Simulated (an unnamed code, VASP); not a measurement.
## C: VASP beside the unnamed code

File INCAR:

```
PREC     = Accurate       # precision mode
ENCUT    = 910            # plane-wave cutoff, eV
EDIFF    = 1E-6           # SCF threshold, eV
ISMEAR   = 0              # smearing method
SIGMA    = 0.05           # smearing width, eV
LREAL    = False          # projectors in reciprocal space
LASPH    = True           # aspherical terms in the spheres
NELM     = 120            # most SCF steps
ALGO     = Normal         # electronic algorithm
ISIF     = 2              # what is computed and relaxed
LWAVE    = False          # write WAVECAR
LCHARG   = False          # write CHGCAR
GGA      = CA             # functional
NBANDS   = 11             # bands
GGA_COMPAT= False
```

KPOINTS

```
Automatic mesh
0
Gamma
  12 12 12
```

POSCAR

```
C
1.0
    0.0000000000      1.7231173816      1.7651614457
    1.7231173816      0.0000000000      1.7651614457
    1.7231173816      1.7231173816      0.0000000000
C
2
Direct
    0.5000000000      0.5000000000      0.5000000000
    0.7500000000      0.7500000000      0.7500000000
```

Input for the unnamed code:

```yaml
crystal:
  lattice:
    - [0.0, 1.7231173816, 1.7651614457]
    - [1.7231173816, 0.0, 1.7651614457]
    - [1.7231173816, 1.7231173816, 0.0]
  atoms:
    - { symbol: C, position: [0.5, 0.5, 0.5] }
    - { symbol: C, position: [0.75, 0.75, 0.75] }
basis:
  ecutwfc: 520.0
kpoints:
  mp_grid: { grid: [12, 12, 12] }
hamiltonian:
  xc: lda
  pseudopotentials: { kind: paw, paw: { folder: soft_1 } }
scf:
  occupations: { method: gaussian, width: 0.05 }
output:
  forces: true
  stress: true
  eigenvalues: true
```

Alike in both runs: task single point; functional LDA; k mesh 12 × 12 × 12; occupations gaussian, width 0.05 eV; no spin polarisation.

```csv
,VASP,unnamed code
version,VASP 6.6.1,unnamed code
potentials or method,"VASP PAW LDA potentials, release 64 (C_h), cutoff 910 eV","scalar-relativistic, plane waves, PAW"
valence electrons in the cell,8,8
```

|  | VASP | unnamed code | unnamed code less VASP |
| --- | --- | --- | --- |
| gap on the k mesh at the Fermi level (eV) | 4.01 | 4.01 | +0.006 |
| least direct gap on the mesh (eV) | 5.54 | 5.54 | -0.003 |

LDA's correlation is that of Perdew and Zunger in VASP and of Perdew and Wang (1992) in the unnamed code.

Noted on VASP's run: the cutoff is short for stress, so the pressure is rough.

Run times:

|  | VASP | unnamed code |
| --- | --- | --- |
| wall time | not given | 1.2 s |
| run on | 1 core | 1 thread |
| processor | AMD EPYC 9R45 (Zen 5) | Arm Neoverse V2 |
| launch command | `mpirun -np 1 vasp_std > vasp.out` | `dft run input.yaml --threads 1 --pin off --max-ram 2048MiB --backend cpu --events-out ev --progress --plain --runs-dir out` |

Each time is that of a single run on a host shared with other jobs, which can slow it. A time includes anything else that the run computed. The unnamed code was a development build. These times show the scale of the cost.
